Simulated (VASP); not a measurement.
# Se (Im-3m) in VASP: a series of runs, part 2 of 2

VASP 6.6.1. The steps go on from the part before.

## 4. Relaxation of cell and atoms, PBEsol, target pressure 187.5 GPa, at which the enthalpy is minimised

This run uses another cell than the first one, of 10.63 Å³/atom.

Input file INCAR:

```
SYSTEM = Se
PREC = Accurate ; ENCUT = 500
EDIFF = 1E-7 ; ISMEAR = 0
SIGMA = 0.1 ; LREAL = .FALSE.
LASPH = .TRUE. ; NELM = 120
ALGO = Normal ; ISIF = 3
LWAVE = .FALSE. ; LCHARG = .FALSE.
GGA = PS ; IBRION = 2
NSW = 70 ; EDIFFG = -0.004
PSTRESS = 1875.0 ; GGA_COMPAT = .FALSE.
NELMIN = 4
```

Input file KPOINTS:

```
Automatic mesh
0
G
  20 20 20
  0 0 0
```

Input file POSCAR:

```
Se
1.0
   -1.3852623849      1.3852623849      1.3852623849
    1.3852623849     -1.3852623849      1.3852623849
    1.3852623849      1.3852623849     -1.3852623849
Se
1
Direct
    0.0000000000      0.0000000000      0.0000000000
```

The run is started by

```sh
> cat potpaw_PBE.64/Se/POTCAR > POTCAR
> mpirun -np 1 vasp_std > vasp.out
```

Run time: 25 s. Hardware: 1 thread of Intel Xeon 8259CL, shared host; peak memory 0.14 GiB.

The run converged. Its results:

```
Free energy                                                : -0.4268 eV
Relaxed volume                                             : 10.69 Å³/atom
Relaxed cell                                               : a = 2.403 Å, b = 2.403 Å, c = 2.403 Å, α = 109.47°, β = 109.47°, γ = 109.47°
Space group after relaxing (to 0.1 Å)                      : Im-3m (No. 229)
Energy change on relaxing (the run minimises the enthalpy) : -61.6 meV/atom
Ionic steps                                                : 3
Pressure after relaxing                                    : 187.5 GPa
Band gap on the k mesh                                     : zero (bands 3 and 4 overlap by 16.80 eV)
```

The path:
```tsv
step	energy change (eV)	largest force (eV/Å)	pressure (GPa)	volume (Å³)
1	0.0000	0.0000	191.00	10.63
2	-0.4037	0.0000	167.69	10.99
3	-0.0616	0.0000	187.46	10.69
```

Final structure:
```yaml
crystal:
  lattice:
    - [-1.38752, 1.38752, 1.38752]
    - [1.38752, -1.38752, 1.38752]
    - [1.38752, 1.38752, -1.38752]
  atoms:
    - { symbol: Se, position: [0.00000, 0.00000, 0.00000] }
```

Levels at points of the mesh, in eV from the Fermi level:
| k point | band 1 | band 2 | band 3 | band 4 | band 5 | band 6 | band 7 |
| --- | --- | --- | --- | --- | --- | --- | --- |
| (0.00, 0.00, 0.00) | -24.69 | 7.99 | 7.99 | 7.99 | 14.18 | 14.18 | 14.18 |
| (0.50, 0.00, 0.00) | -15.88 | -13.84 | 0.56 | 4.08 | 7.19 | 8.18 | 22.50 |
| (0.50, 0.50, 0.50) | -7.60 | -6.70 | -6.70 | -6.70 | -0.10 | -0.10 | 30.94 |

Caveat: the cell is relaxed towards a set pressure, so the run minimises the enthalpy, not the energy; the PAW data sets were made with another functional, which shifts forces and pressure a little.

## 5. Relaxation of cell and atoms, PBEsol, target pressure 250 GPa, at which the enthalpy is minimised

This run uses another cell than the first one, of 10.63 Å³/atom.

Input file INCAR:

```
SYSTEM = Se
PREC = Accurate ; ENCUT = 500
EDIFF = 1E-7 ; ISMEAR = 0
SIGMA = 0.1 ; LREAL = .False.
LASPH = .True. ; NELM = 120
ALGO = Normal ; ISIF = 3
LWAVE = .False. ; LCHARG = .False.
GGA = PS ; IBRION = 2
NSW = 70 ; EDIFFG = -0.004
PSTRESS = 2500.0 ; GGA_COMPAT = .False.
NELMIN = 4
```

Input file KPOINTS:

```
Automatic mesh
0
Gamma
  20 20 20
  0 0 0
```

POSCAR is that of step 4.

Potentials or basis: VASP PAW PBE potentials, release 64 (Se).

The run is started by

```sh
> cat potpaw_PBE.64/Se/POTCAR > POTCAR
> mpirun -np 1 vasp_std > vasp.out
```

OUTCAR:

```text
SYSTEM = Se
   PREC = Accurate
   ENCUT = 500
   EDIFF = 1E-7
   ISMEAR = 0
   LREAL = .False.
   LASPH = .True.
   NELM = 120
   ISIF = 3
   GGA = PS
   IBRION = 2
   NSW = 70
   EDIFFG = -0.004
   PSTRESS = 2500.0
   NELMIN = 4

 ion  position               nearest neighbor table
   1  0.000  0.000  0.000-

  LATTYP: Found a body centered cubic cell.
 ALAT       =     2.7705247698

  Lattice vectors:

 A1 = (  -1.3852623849,   1.3852623849,   1.3852623849)
 A2 = (   1.3852623849,  -1.3852623849,   1.3852623849)
 A3 = (   1.3852623849,   1.3852623849,  -1.3852623849)

Analysis of symmetry for initial positions (statically):
=====================================================================
[... 324 lines left out ...]
  ext. energy  EPLUGINS =         0.00000000
  ---------------------------------------------------
  free energy    TOTEN  =         0.65241871 eV

  energy without entropy =        0.65408887  energy(sigma->0) =        0.65325379

 E-fermi :  17.6571     XC(G=0): -14.2028

 val. band max:       17.6458123442   @ k =  -0.3500   0.3500   0.1000
 cond. band min:      17.6791415505   @ k =   0.3000   0.1500   0.0500
 fundamental gap:      0.0333292062
 Fermi energy:        17.6570708683

 k-point     1 :       0.0000    0.0000    0.0000
  band No.  band energies     occupation
      1      -8.4431      2.00000
      2      26.6030      0.00000
      3      26.6030      0.00000
      4      26.6030      0.00000
      5      32.1571      0.00000
      6      32.1571      0.00000
      7      32.1571      0.00000
[... 221 lines left out ...]
 k-point    24 :       0.2500    0.1000    0.0000
  band No.  band energies     occupation
      1      -4.4092      2.00000
      2      11.9712      2.00000
      3      17.6970      0.57262
      4      21.5878      0.00000
      5      27.7606      0.00000
      6      30.2073      0.00000
      7      34.2356      0.00000

 [... further k-points ...]
[... 5 lines left out ...]
  --------------------------------------------------------------------------------------
  -------------------------------------------------------------------------------------
  Total       15.4255559     15.4255559     15.4255559      0.0000000      0.0000000     -0.0000000
  in kB     2499.4117569   2499.4117569   2499.4117569      0.0000000      0.0000000     -0.0000000
  external PRESSURE =      -0.5882431 kB  Pullay stress =    2500.0000000 kB
[... 20 lines left out ...]
  energy  without entropy=        0.6540888695  energy(sigma->0) =        0.65325379

  enthalpy is  TOTEN    =        16.0816050801 eV   P V=       15.4291863696

 reached required accuracy - stopping structural energy minimisation
```

OSZICAR:

```text
N       E                     dE             d eps       ncg     rms          rms(c)
DAV:   1     0.104063359919E+02    0.10406E+02   -0.34397E+03  3752   0.763E+02
DAV:   2    -0.329844435328E+00   -0.10736E+02   -0.10267E+02  5089   0.834E+01
DAV:   3    -0.407625225897E+00   -0.77781E-01   -0.77530E-01  4200   0.774E+00
[... 38 lines left out ...]
DAV:   1     0.652071941683E+00    0.95856E-01   -0.12138E-02  3801   0.804E-01    0.200E-01
DAV:   2     0.652315955260E+00    0.24401E-03   -0.16126E-04  3906   0.129E-01    0.117E-01
DAV:   3     0.652419214738E+00    0.10326E-03   -0.19983E-04  3703   0.102E-01    0.194E-02
DAV:   4     0.652418797004E+00   -0.41773E-06   -0.78143E-07  4137   0.116E-02    0.451E-03
DAV:   5     0.652418710456E+00   -0.86548E-07   -0.61854E-08  2576   0.189E-03
   5 F= 0.16081605E+02 E0= 0.16082440E+02  d E =-.144632E+00
```

CONTCAR:

```text
Se
   1.00000000000000
    -1.3521281955577569    1.3521281955577569    1.3521281955577567
     1.3521281955577569   -1.3521281955577569    1.3521281955577567
     1.3521281955577569    1.3521281955577569   -1.3521281955577567
  Se
     1
Direct
     0.0000000000000000    0.0000000000000000    0.0000000000000000

  0.00000000E+00  0.00000000E+00  0.00000000E+00
```

It took 40 s on 1 thread of Intel Xeon 8259CL, shared host; peak memory 0.14 GiB.

What came out:

* Free energy: 0.6524 eV
* Relaxed volume: 9.89 Å³/atom
* Relaxed cell: a = 2.342 Å, b = 2.342 Å, c = 2.342 Å, α = 109.47°, β = 109.47°, γ = 109.47°
* Space group after relaxing (to 0.1 Å): Im-3m (No. 229)
* Energy change on relaxing (the run minimises the enthalpy): +1017.7 meV/atom
* Ionic steps: 5
* Pressure after relaxing: 249.9 GPa
* Band gap on the k mesh: zero (bands 3 and 4 overlap by 18.55 eV)

The path:
```tsv
step	energy change (eV)	largest force (eV/Å)	pressure (GPa)	volume (Å³)
1	0.0000	0.0000	191.00	10.63
2	18.5073	0.0000	1525.26	5.67
3	0.7605	0.0000	234.87	10.06
4	0.9215	0.0000	244.34	9.95
5	1.0177	0.0000	249.94	9.89
```

Final structure:
```cif
data_structure
_symmetry_space_group_name_H-M 'P 1'
_symmetry_Int_Tables_number 1
_cell_length_a 2.3420
_cell_length_b 2.3420
_cell_length_c 2.3420
_cell_angle_alpha 109.471
_cell_angle_beta 109.471
_cell_angle_gamma 109.471
_cell_volume 9.89
loop_
_atom_site_label
_atom_site_type_symbol
_atom_site_fract_x
_atom_site_fract_y
_atom_site_fract_z
_atom_site_occupancy
Se1 Se 0.00000 0.00000 0.00000 1
```

Levels at points of the mesh, in eV from the Fermi level:
| k point | band 1 | band 2 | band 3 | band 4 | band 5 | band 6 | band 7 |
| --- | --- | --- | --- | --- | --- | --- | --- |
| (0.00, 0.00, 0.00) | -26.10 | 8.95 | 8.95 | 8.95 | 14.50 | 14.50 | 14.50 |
| (0.50, 0.00, 0.00) | -16.46 | -14.96 | 0.70 | 4.30 | 7.05 | 8.54 | 23.48 |
| (0.50, 0.50, 0.50) | -7.22 | -7.22 | -7.22 | -7.00 | -0.72 | -0.72 | 32.12 |

Caveat: the cell is relaxed towards a set pressure, so the run minimises the enthalpy, not the energy; the PAW data sets were made with another functional, which shifts forces and pressure a little.

## 6. Relaxation of cell and atoms, PBEsol, target pressure 125 GPa, at which the enthalpy is minimised

This run uses another cell than the first one, of 11.77 Å³/atom.

Input file INCAR:

```
SYSTEM = Se
ALGO = Normal
EDIFF = 1E-7
EDIFFG = -0.004
ENCUT = 500
GGA = PS
GGA_COMPAT = .False.
IBRION = 2
ISIF = 3
ISMEAR = 0
LASPH = .True.
LCHARG = .False.
LREAL = .False.
LWAVE = .False.
NELM = 120
NELMIN = 4
NSW = 70
PREC = Accurate
PSTRESS = 1250.0
SIGMA = 0.1
```

Input file KPOINTS:

```
k-points
0
Gamma
  20 20 20
  0 0 0
```

Input file POSCAR:

```
Se
1.0
   -1.4327847980      1.4327847980      1.4327847980
    1.4327847980     -1.4327847980      1.4327847980
    1.4327847980      1.4327847980     -1.4327847980
Se
1
Direct
    0.0000000000      0.0000000000      0.0000000000
```

Potentials or basis: VASP PAW PBE potentials, release 64 (Se).

The run is started by

```sh
> cat potpaw_PBE.64/Se/POTCAR > POTCAR
> mpirun -np 1 vasp_std > vasp.out
```

It took 46 s on 1 thread of Intel Xeon 8481C, shared host; peak memory 0.14 GiB.

The run converged. Its results:

```yaml
Free_energy: -1.5098 eV
Relaxed_volume: 11.81 Å³/atom
Relaxed_cell: a = 2.485 Å, b = 2.485 Å, c = 2.485 Å, α = 109.47°, β = 109.47°, γ = 109.47°
Space_group_after_relaxing_to_0.1_Å: Im-3m (No. 229)
Energy_change_on_relaxing_the_run_minimises_the_enthalpy: -36.2 meV/atom
Ionic_steps: 3
Pressure_after_relaxing: 125.0 GPa
Band_gap_on_the_k_mesh: zero (bands 3 and 4 overlap by 14.73 eV)
```

The path:
```
step  energy change (eV)  largest force (eV/Å)  pressure (GPa)  volume (Å³)
   1              0.0000                0.0000          127.05        11.77
   2             -0.1956                0.0000          115.92        12.02
   3             -0.0362                0.0000          124.99        11.81
```

Final structure:
```
CELL_PARAMETERS angstrom
-1.43465 1.43465 1.43465
1.43465 -1.43465 1.43465
1.43465 1.43465 -1.43465
ATOMIC_POSITIONS crystal
Se 0.00000 0.00000 0.00000
```

Levels at points of the mesh, in eV from the Fermi level:
```tsv
k point	band 1	band 2	band 3	band 4	band 5	band 6	band 7
(0.00, 0.00, 0.00)	-23.00	6.88	6.88	6.88	13.80	13.80	13.80
(0.50, 0.00, 0.00)	-15.22	-12.49	0.40	3.77	7.36	7.79	21.37
(0.50, 0.50, 0.50)	-8.29	-6.06	-6.06	-6.06	0.66	0.66	29.37
```

Caveat: the cell is relaxed towards a set pressure, so the run minimises the enthalpy, not the energy; the PAW data sets were made with another functional, which shifts forces and pressure a little.

## 7. Summary

| task | cell | gap on the mesh (eV) | pressure (GPa) |
| --- | --- | --- | --- |
| single point | a = 2.926 Å, angles 109.5°, 1 atom | none | 0.1 |
| relaxation of cell and atoms | relaxed to 250 GPa from a = 2.337 Å, angles 109.5°, 1 atom | none | 250.0 |
| relaxation of cell and atoms | relaxed to 187.5 GPa from a = 2.399 Å, angles 109.5°, 1 atom | none | 187.5 |
| relaxation of cell and atoms | relaxed to 250 GPa from a = 2.399 Å, angles 109.5°, 1 atom | none | 249.9 |
| relaxation of cell and atoms | relaxed to 125 GPa from a = 2.482 Å, angles 109.5°, 1 atom | none | 125.0 |

Alike in all rows: level PBEsol; potentials or basis VASP PAW PBE potentials, release 64 (Se); no spin polarisation; k mesh 20 × 20 × 20; cutoff (eV) 500; smearing gaussian 0.1 eV.

Caveats: the PAW data sets were made with another functional, which shifts forces and pressure a little; the cell is relaxed towards a set pressure, so the run minimises the enthalpy, not the energy (at least some runs).

Absolute energies hang on the potentials; compare differences alone.

The gap in the log of VASP goes by the Fermi energy; the results here count the filled bands.